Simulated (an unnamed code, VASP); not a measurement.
# GaSb: VASP beside the unnamed code

INCAR

```
SYSTEM = GaSb
PREC = Accurate ; ENCUT = 500
EDIFF = 1E-7 ; ISMEAR = 0
SIGMA = 0.01 ; LREAL = .False.
LASPH = .True. ; NELM = 120
ALGO = Normal ; ISIF = 3
LWAVE = .False. ; LCHARG = .False.
GGA = CA ; IBRION = 2
NSW = 100 ; EDIFFG = -0.002
GGA_COMPAT = .False. ; NELMIN = 4
```

KPOINTS

```
regular mesh
0
Gamma
  8 8 8
  0 0 0
```

File POSCAR:

```
GaSb
1.0
    0.0000000000      3.0244336198      3.0244336198
    3.0244336198      0.0000000000      3.0244336198
    3.0244336198      3.0244336198      0.0000000000
Ga Sb
1 1
Direct
    0.0000000000      0.0000000000      0.0000000000
    0.2500000000      0.2500000000      0.2500000000
```

Input for the unnamed code:

```yaml
crystal:
  lattice:
    - [0.0, 3.0244336198, 3.0244336198]
    - [3.0244336198, 0.0, 3.0244336198]
    - [3.0244336198, 3.0244336198, 0.0]
  atoms:
    - { symbol: Ga, position: [0.0, 0.0, 0.0] }
    - { symbol: Sb, position: [0.25, 0.25, 0.25] }
basis:
  ecutwfc: 420
kpoints:
  mp_grid: { grid: [8, 8, 8] }
hamiltonian:
  xc: lda
  pseudopotentials: { kind: paw, paw: { folder: soft_1 } }
scf:
  occupations: { method: gaussian, width: 0.01 }
output:
  forces: true
  stress: true
  eigenvalues: true
  write_density: true
  write_potential: true
  elf: true
  volumetric_format: npy
relax:
  adjacent_minimum: "off"
  f_tol: 0.002
  max_steps: 80
  cell: { stress_tol: 0.02 }
```

Alike in both runs: task relaxation of cell and atoms; functional LDA; k mesh 8 × 8 × 8; occupations gaussian, width 0.01 eV; no spin polarisation.

```csv
,VASP,unnamed code
version,VASP 6.6.1,unnamed code
potentials or method,"VASP PAW LDA potentials, release 64 (Ga_d, Sb), cutoff 500 eV","scalar-relativistic, plane waves, PAW"
valence electrons in the cell,18,28
```

|  | VASP | unnamed code | unnamed code less VASP |
| --- | --- | --- | --- |
| gap on the k mesh at the Fermi level, each at its own relaxed structure (eV) | 0.10 | 0.08 | -0.021 |
| relaxed volume (Å³/atom) | 27.75 | 27.64 | -0.111 |
| relaxed cell length with the largest relative difference (Å) | 4.281 | 4.276 | -0.0057 |

LDA's correlation is that of Perdew and Zunger in VASP and of Perdew and Wang (1992) in the unnamed code. VASP's potentials hold 18 valence electrons a cell and the unnamed code's 28, so a difference there can come from the potentials and not from the codes.

Neither program's run includes spin-orbit coupling.

Run times:

- unnamed code: 0.96 s of wall time on 4 threads of an AMD EPYC 9R45 (Zen 5), started by `dft run input.yaml --threads 4 --pin off --max-ram 10240MiB --backend cpu --events-out ev --progress --plain --runs-dir out`.

Each time is that of a single run on a host shared with other jobs, which can slow it. The unnamed code's time covers its whole relaxation, of 3 steps. The unnamed code was a development build. These times show the scale of the cost.
